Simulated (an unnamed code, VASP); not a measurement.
One calculation of CoRuC6N6, two programs

```
Co Ru C N
1.0
     0.00000    5.07350    5.07350
     5.07350    0.00000    5.07350
     5.07350    5.07350    0.00000
Co Ru C N
1 1 6 6
Direct
  0.50000 0.50000 0.50000
  0.00000 0.00000 0.00000
  0.81315 0.18685 0.18685
  0.18685 0.81315 0.18685
  0.18685 0.18685 0.81315
  0.18685 0.81315 0.81315
  0.81315 0.18685 0.81315
  0.81315 0.81315 0.18685
  0.69784 0.30216 0.30216
  0.30216 0.69784 0.30216
  0.30216 0.30216 0.69784
  0.30216 0.69784 0.69784
  0.69784 0.30216 0.69784
  0.69784 0.69784 0.30216
```

Alike in both runs: task single point; functional PBE; k mesh 4 × 4 × 4; occupations gaussian, width 0.1 eV; collinear spin.

|  | VASP | unnamed code |
| --- | --- | --- |
| version | VASP 6.6.1 | unnamed code |
| potentials or method | VASP PAW PBE potentials, release 64 (Co_sv, Ru_sv, C, N) | scalar-relativistic, plane waves, PAW |
| plane-wave cutoff (eV) | 700 | 420 |
| valence electrons in the cell | 87 | 87 |

```csv
,VASP,unnamed code,unnamed code less VASP
gap on the k mesh at the Fermi level (eV),none,none,-
pressure (GPa),3.4,3.3,-0.11
rms of the force components (eV/Å),1.300,1.363,+0.0634
net moment per atom (μB),0.07,0.07,0.000
size of the moment on the site where the two differ most (μB),0.45,0.32,-0.130
```

Site moments also hang on the region over which each program counts them. Atom by atom the forces differ by 0.195 eV/Å (rms over components). A gap of «none» marks a metal or a gap that the smearing closes.

Noted on VASP's run: the standard files for N, O and F lose accuracy on very short bonds.

How long it took:

|  | VASP | unnamed code |
| --- | --- | --- |
| wall time | not given | 68 s |
| run on | 1 core | 1 thread |
| processor | Intel Xeon 6975P-C (Granite Rapids) | Arm Neoverse N1 |
| launch command | `mpirun -np 1 vasp_std > vasp.out` | `dft run input.yaml --threads 1 --pin off --max-ram 2560MiB --backend cpu --events-out ev --progress --plain --runs-dir out` |

Each run was timed once on a host shared with other jobs, which can slow it. A run may also have computed things that aren't shown. The unnamed code was a development build.
